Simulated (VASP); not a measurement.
Input of a VASP 6.6.1 run:

File INCAR:

```
SYSTEM = Be
PREC = Accurate
ENCUT = 600
EDIFF = 1E-7
ISMEAR = -1
SIGMA = 0.1
LREAL = .False.
LASPH = .True.
NELM = 120
ALGO = Normal
ISIF = 3
LWAVE = .False.
LCHARG = .False.
IBRION = 2
NSW = 80
EDIFFG = -0.01
GGA_COMPAT = .False.
NELMIN = 4
```

Contents of KPOINTS:

```
regular mesh
0
Gamma
  16 16 9
  0 0 0
```

POSCAR

```
Be
1.0
    2.2865984029      0.0000000000      0.0000000000
   -1.1432992015      1.9802523052      0.0000000000
    0.0000000000      0.0000000000      3.5833000000
Be
2
Direct
    0.3333333333      0.6666666667      0.2500000000
    0.6666666667      0.3333333333      0.7500000000
```

Potentials or basis: VASP PAW LDA potentials, release 64 (Be).

Run with:

```console
$ cat potpaw_LDA.64/Be/POTCAR > POTCAR
$ mpirun -np 1 vasp_std > vasp.out
```

(1) Predict the space group after relaxing (to 0.1 Å).

(2) What does it give for the band gap on the k mesh?

Results:

(1) P6_3/mmc (No. 194).

(2) zero (bands 2 and 3 overlap by 1.59 eV).

Cost: the LDA cell relaxation behind this (2 atoms in its input) took 28 s (wall time) on one MPI rank of Intel Xeon (Emerald Rapids). The host was shared with other jobs, which can slow a run.
